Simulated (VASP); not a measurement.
# Cu (Fm-3m) in VASP: relaxation of cell and atoms with PBE

Aim: the relaxation of cell and atoms of Cu with PBE.

Everything below comes from runs of VASP 6.6.1. Logs are shortened: lines on timing, memory, paths and dates and some standing lists are left out, and cuts for length are marked.

## (1) The cell of the first run

The structure is cubic, space group Fm-3m (No. 225). Conventional cell: a = 3.638 Å, b = 3.638 Å, c = 3.638 Å, α = 90.00°, β = 90.00°, γ = 90.00°. Within 3.4 Å of Cu (site symmetry m-3m) lie 12 Cu at 2.57 Å.

## (2) Relaxation of cell and atoms, PBE

INCAR reads:

```
SYSTEM = Cu
  PREC = Accurate
  ENCUT = 600
  EDIFF = 1E-6
  ISMEAR = 0
  SIGMA = 0.1
  LREAL = .FALSE.
  LASPH = .TRUE.
  NELM = 100
  ALGO = Fast
  ISIF = 3
  LWAVE = .FALSE.
  LCHARG = .FALSE.
  GGA = PE
  IBRION = 2
  NSW = 80
  EDIFFG = -0.01
```

KPOINTS reads:

```
regular mesh
0
G
  20 20 20
  0 0 0
```

POSCAR reads:

```
Cu
1.0
    0.0000000000      1.8187790803      1.8187790803
    1.8187790803      0.0000000000      1.8187790803
    1.8187790803      1.8187790803      0.0000000000
Cu
1
Direct
    0.0000000000      0.0000000000      0.0000000000
```

Potentials or basis: VASP PAW PBE potentials, release 64 (Cu).

Started as:

```console
$ cat potpaw_PBE.64/Cu/POTCAR > POTCAR
$ mpirun -np 1 vasp_std > vasp.out
```

OUTCAR:

```text
SYSTEM = Cu
   PREC = Accurate
   ENCUT = 600
   EDIFF = 1E-6
   ISMEAR = 0
   LREAL = .FALSE.
   LASPH = .TRUE.
   NELM = 100
   ISIF = 3
   GGA = PE
   IBRION = 2
   NSW = 80
   EDIFFG = -0.01

 ion  position               nearest neighbor table
   1  0.000  0.000  0.000-

  LATTYP: Found a face centered cubic cell.
 ALAT       =     3.6375581606

  Lattice vectors:

 A1 = (   0.0000000000,   1.8187790803,   1.8187790803)
 A2 = (   1.8187790803,   0.0000000000,   1.8187790803)
 A3 = (   1.8187790803,   1.8187790803,   0.0000000000)

Analysis of symmetry for initial positions (statically):
=====================================================================
 Subroutine PRICEL returns:
 Original cell was already a primitive cell.

 Routine SETGRP: Setting up the symmetry group for a
 face centered cubic supercell.

 Subroutine GETGRP returns: Found 48 space group operations
 (whereof 48 operations were pure point group operations)
 out of a pool of 48 trial point group operations.

The static configuration has the point symmetry O_h .

Analysis of symmetry for dynamics (positions and initial velocities):
=====================================================================
 Subroutine PRICEL returns:
 Original cell was already a primitive cell.

 Routine SETGRP: Setting up the symmetry group for a
 face centered cubic supercell.

 Subroutine GETGRP returns: Found 48 space group operations
 (whereof 48 operations were pure point group operations)
 out of a pool of 48 trial point group operations.

The dynamic configuration has the point symmetry O_h .

 Subroutine INISYM returns: Found 48 space group operations
 (whereof 48 operations are pure point group operations),
 and found     1 'primitive' translations

----------------------------------------------------------------------------------------

                                     Primitive cell

  volume of cell :      12.0329

  direct lattice vectors                    reciprocal lattice vectors
     0.000000000  1.818779080  1.818779080    -0.274909694  0.274909694  0.274909694
     1.818779080  0.000000000  1.818779080     0.274909694 -0.274909694  0.274909694
     1.818779080  1.818779080  0.000000000     0.274909694  0.274909694 -0.274909694

  length of vectors
     2.572142042  2.572142042  2.572142042     0.476157557  0.476157557  0.476157557

  position of ions in fractional coordinates (direct lattice)
     0.000000000  0.000000000  0.000000000

  ion indices of the primitive-cell ions
   primitive index   ion index
                 1           1

----------------------------------------------------------------------------------------

 KPOINTS: regular mesh

Automatic generation of k-mesh.
 Grid dimensions read from file:
 generate k-points for:   20   20   20

 Generating k-lattice:

  Cartesian coordinates                     Fractional coordinates (reciprocal lattice)
    -0.013745485  0.013745485  0.013745485     0.050000000  0.000000000  0.000000000
     0.013745485 -0.013745485  0.013745485     0.000000000  0.050000000  0.000000000
     0.013745485  0.013745485 -0.013745485     0.000000000  0.000000000  0.050000000

  Length of vectors
     0.023807878  0.023807878  0.023807878

  Shift w.r.t. Gamma in fractional coordinates (k-lattice)
     0.000000000  0.000000000  0.000000000

 Subroutine IBZKPT returns following result:
 ===========================================

 Found    256 irreducible k-points:

 Following reciprocal coordinates:
            Coordinates               Weight
  0.000000  0.000000  0.000000      1.000000
  0.050000  0.000000  0.000000      8.000000
  0.100000  0.000000  0.000000      8.000000
  0.150000  0.000000  0.000000      8.000000
  0.200000  0.000000  0.000000      8.000000
  0.250000  0.000000  0.000000      8.000000
[... 16 lines left out ...]
 -0.400000  0.050000  0.000000     24.000000
 -0.350000  0.050000  0.000000     24.000000
 [... further k-points ...]
   k-points           NKPTS =    256   k-points in BZ     NKDIM =    256   number of bands    NBANDS=      9
   number of dos      NEDOS =    301   number of ions     NIONS =      1
   total plane-waves  NPLWV =  13824
   dimension x,y,z NGX =    24 NGY =   24 NGZ =   24
   dimension x,y,z NGXF=    48 NGYF=   48 NGZF=   48
   ions per type =               1
   NGX,Y,Z   is equivalent  to a cutoff of  15.51, 15.51, 15.51 a.u.
   NGXF,Y,Z  is equivalent  to a cutoff of  31.02, 31.02, 31.02 a.u.
 SYSTEM =  Cu
   PREC   = accura    normal or accurate (medium, high low for compatibility)
   ISTART =      0    job   : 0-new  1-cont  2-samecut
   ICHARG =      2    charge: 1-file 2-atom 10-const
   ISPIN  =      1    spin polarized calculation?
   LNONCOLLINEAR =      F non collinear calculations
   LSORBIT =      F    spin-orbit coupling
   LASPH  =      T    aspherical Exc in radial PAW
   ENCUT  =  600.0 eV  44.10 Ry    6.64 a.u.   5.14  5.14  5.14*2*pi/ulx,y,z
   NELM   =    100;   NELMIN=  2; NELMDL= -5     # of ELM steps
   EDIFF  = 0.1E-05   stopping-criterion for ELM
   LREAL  =      F    real-space projection
   EDIFFG = -.1E-01   stopping-criterion for IOM
   NSW    =     80    number of steps for IOM
   IBRION =      2    ionic relax: 0-MD 1-quasi-New 2-CG
   NFREE  =      1    steps in history (QN), initial steepest desc. (CG)
   ISIF   =      3    stress and relaxation
   ISYM   =      2    0-nonsym 1-usesym 2-fastsym
   POTIM  = 0.5000    time-step for ionic-motion
   TEBEG  =    0.0;   TEEND  =   0.0 temperature during run
   PSTRESS=    0.0 pullay stress
   NELECT =      11.0000    total number of electrons
   NUPDOWN=      -1.0000    fix difference up-down
   EMIN   =  10.00;   EMAX   =-10.00  energy-range for DOS
   EFERMI =   0.00;   METHOD = LEGACY
   ISMEAR =     0;   SIGMA  =   0.10  broadening in eV -4-tet -1-fermi 0-gaus
   EFERMI_NEDOS =   21; number of points for ismear=-14 and -15
   IALGO  =     68    algorithm
   IMIX   =      4    mixing-type and parameters
     AMIX     =   0.40;   BMIX     =  1.00
     AMIX_MAG =   1.60;   BMIX_MAG =  1.00
  volume/ion in A,a.u.               =      12.03        81.20
  Fermi-wavevector in a.u.,A,eV,Ry     =   1.588848  3.002488 34.347078  2.524439
  Thomas-Fermi vector in A             =   2.687789
   LORBIT       =      0    0 simple, 1 ext, 2 COOP (PROOUT), +10 PAW based schemes
   GGA     = PE    functional components
   LHFCALC =     F    Hartree Fock is set to
   AEXX    =    0.0000 exact exchange contribution
   IVDW    =     0    specifies the selected vdW correction
   LEPSILON=     F    determine dielectric tensor
   LRPA    =     F    only Hartree local field effects (RPA)
 conjugate gradient relaxation of ions
 non-spin polarized calculation
 RMM-DIIS sequential band-by-band and
 Gauss-broadening in eV      SIGMA  =   0.10
  energy-cutoff  :      600.00
  volume of cell :       12.03
 maximum number of plane-waves:       415
 NGX is ok and might be reduce to    24
   NGX = 11   NGY = 11   NGZ = 11

 number of electron      10.9999999 magnetization

 Free energy of the ion-electron system (eV)
  ---------------------------------------------------
  ext. energy  EPLUGINS =         0.00000000
  ---------------------------------------------------
  free energy    TOTEN  =        -3.72953265 eV

  energy without entropy =       -3.72818949  energy(sigma->0) =       -3.72886107

 E-fermi :   7.3297     XC(G=0): -12.6178

 val. band max:        7.3082403689   @ k =   0.5000   0.2500   0.1000
 cond. band min:       7.3734024031   @ k =   0.5000   0.3500   0.1500
 fundamental gap:      0.0651620342
 Fermi energy:         7.3297176412

 k-point     1 :       0.0000    0.0000    0.0000
  band No.  band energies     occupation
      1      -1.8536      2.00000
      2       4.3871      2.00000
      3       4.3871      2.00000
      4       4.3871      2.00000
      5       5.1856      2.00000
      6       5.1856      2.00000
      7      29.8018      0.00000
      8      32.3008      0.00000
      9      32.3008      0.00000

 k-point     2 :       0.0500    0.0000    0.0000
  band No.  band energies     occupation
      1      -1.7636      2.00000
      2       4.3682      2.00000
      3       4.4041      2.00000
      4       4.4041      2.00000
      5       5.1788      2.00000
      6       5.1788      2.00000
      7      29.3867      0.00000
      8      31.1232      0.00000
      9      32.0249      0.00000

 k-point     3 :       0.1000    0.0000    0.0000
  band No.  band energies     occupation
      1      -1.4960      2.00000
      2       4.3160      2.00000
      3       4.4495      2.00000
      4       4.4495      2.00000
      5       5.1637      2.00000
      6       5.1637      2.00000
      7      27.3778      0.00000
      8      30.4997      0.00000
      9      31.4471      0.00000

 k-point     4 :       0.1500    0.0000    0.0000
  band No.  band energies     occupation
      1      -1.0586      2.00000
      2       4.2433      2.00000
      3       4.5056      2.00000
      4       4.5056      2.00000
      5       5.1568      2.00000
      6       5.1568      2.00000
      7      24.7043      0.00000
      8      30.3011      0.00000
      9      30.8569      0.00000
[... 205 lines left out ...]
 k-point    22 :      -0.4500    0.0500    0.0000
  band No.  band energies     occupation
      1       2.4111      2.00000
      2       4.3329      2.00000
      3       4.3855      2.00000
      4       5.3956      2.00000
      5       5.7041      2.00000
      6       6.6212      2.00000
      7      11.3600      0.00000
      8      27.3465      0.00000
      9      28.7543      0.00000

 k-point    23 :      -0.4000    0.0500    0.0000
  band No.  band energies     occupation
      1       2.2712      2.00000
      2       4.3641      2.00000
      3       4.4089      2.00000
      4       5.1048      2.00000
      5       5.6178      2.00000
      6       6.0846      2.00000
      7      12.6915      0.00000
      8      27.0898      0.00000
      9      29.0023      0.00000

 k-point    24 :      -0.3500    0.0500    0.0000
  band No.  band energies     occupation
      1       1.9223      2.00000
      2       4.4131      2.00000
      3       4.4517      2.00000
      4       4.5893      2.00000
      5       5.4926      2.00000
      6       5.7692      2.00000
      7      14.5281      0.00000
      8      26.9976      0.00000
      9      29.3406      0.00000

 [... further k-points ...]

------------------------ aborting loop because EDIFF is reached ----------------------------------------

  FORCE on cell =-STRESS in cart. coord.  units (eV):
  Direction    XX          YY          ZZ          XY          YZ          ZX
  --------------------------------------------------------------------------------------
  -------------------------------------------------------------------------------------
  Total       -0.0023992     -0.0023992     -0.0023992      0.0000000     -0.0000000     -0.0000000
  in kB       -0.3194589     -0.3194589     -0.3194589      0.0000000     -0.0000000     -0.0000000
  external PRESSURE =      -0.3194589 kB  Pullay stress =       0.0000000 kB

 VOLUME and BASIS-vectors are now :
 -----------------------------------------------------------------------------
  energy-cutoff  :      600.00
  volume of cell :       12.03
      direct lattice vectors                 reciprocal lattice vectors
     0.000000000  1.818779080  1.818779080    -0.274909694  0.274909694  0.274909694
     1.818779080  0.000000000  1.818779080     0.274909694 -0.274909694  0.274909694
     1.818779080  1.818779080  0.000000000     0.274909694  0.274909694 -0.274909694

 POSITION                                       TOTAL-FORCE (eV/Angst)
 -----------------------------------------------------------------------------------
      0.00000      0.00000      0.00000        -0.000000      0.000000      0.000000
 -----------------------------------------------------------------------------------
    total drift:                               -0.000000      0.000000      0.000000

  FREE ENERGIE OF THE ION-ELECTRON SYSTEM (eV)
  ---------------------------------------------------
  free  energy   TOTEN  =        -3.7295326531 eV

  energy  without entropy=       -3.7281894911  energy(sigma->0) =       -3.72886107

 reached required accuracy - stopping structural energy minimisation
```

Run time: 79 s. Hardware: 1 thread of AMD EPYC 7R13, shared host; peak memory 0.13 GiB.

Results:

```
Free energy             : -3.7295 eV
Pressure after relaxing : 0.0 GPa
Band gap on the k mesh  : zero (an odd number of electrons rules out a gap without spin polarisation)
```

Final structure:
```yaml
crystal:
  lattice:
    - [0.00000, 1.81878, 1.81878]
    - [1.81878, 0.00000, 1.81878]
    - [1.81878, 1.81878, 0.00000]
  atoms:
    - { symbol: Cu, position: [0.00000, 0.00000, 0.00000] }
```

Levels at points of the mesh, in eV from the Fermi level:
| k point | band 2 | band 3 | band 4 | band 5 | band 6 | band 7 | band 8 | band 9 |
| --- | --- | --- | --- | --- | --- | --- | --- | --- |
| (0.00, 0.00, 0.00) | -2.94 | -2.94 | -2.94 | -2.14 | -2.14 | 22.47 | 24.97 | 24.97 |
| (0.50, 0.00, 0.00) | -2.97 | -2.97 | -1.59 | -1.59 | -0.92 | 3.69 | 20.97 | 21.81 |
| (0.50, 0.50, 0.00) | -4.30 | -1.61 | -1.45 | -1.45 | 1.54 | 7.01 | 12.96 | 12.96 |

Caveat: the relaxation stopped at its first step, so nothing moved.
